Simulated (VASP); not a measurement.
## TaS2: single point with PBE+D3(BJ)

TaS2, a slab with vacuum:

```
CELL_PARAMETERS angstrom
3.34353 0.00000 0.00000
-1.67177 2.89559 0.00000
0.00000 0.00000 23.67024
ATOMIC_POSITIONS crystal
S 0.66667 0.33333 0.19011
S 0.33333 0.66667 0.32045
S 0.22222 0.77778 0.45606
S 0.88889 0.11111 0.58640
Ta 0.00000 0.00000 0.25528
Ta 0.55556 0.44444 0.52123
```

This cell differs from its parent crystal: layers slid over each other.

| Property | Result |
| --- | --- |
| Program | VASP 6.6.1 |
| Task | single point |
| Functional | PBE |
| Dispersion | D3(BJ) |
| Potentials or basis | VASP PAW PBE potentials, release 64 (S, Ta_pv) |
| Cutoff | 400 eV |
| k mesh | 12 × 12 × 1 |
| Occupations | gaussian, width 0.1 eV |
| Spin | no spin polarisation |

| Quantity | Value |
| --- | --- |
| Largest force | 0.108 eV/Å |
| Band gap on the k mesh | zero (bands 23 and 24 overlap by 2.55 eV) |
| Dispersion energy per atom | -0.333 eV |

Forces in eV/Å, atoms in the order of the input:
```
S    0.015 -0.008 -0.023
S    0.017 -0.010 -0.082
S   -0.017  0.010  0.082
S   -0.015  0.008  0.023
Ta   0.006 -0.003  0.108
Ta  -0.006  0.003 -0.108
```

Levels at points of the mesh, in eV from the Fermi level:
```csv
k point,band 21,band 22,band 23,band 24,band 25,band 26
"(0.00, 0.00, 0.00)",-0.70,-0.69,0.13,0.14,0.14,0.15
"(0.50, 0.00, 0.00)",-1.96,-1.92,-1.22,-1.09,2.56,2.56
"(0.50, 0.50, 0.00)",-1.98,-1.90,-1.29,-0.96,2.56,2.56
```

It took 13 min on 1 thread of Intel Xeon 8259CL, with other jobs on the host, peak memory 0.39 GiB.

Caveat: the cell differs from its parent crystal (layers slid over each other); spin-orbit coupling is left out, which moves the levels of the heavy elements.
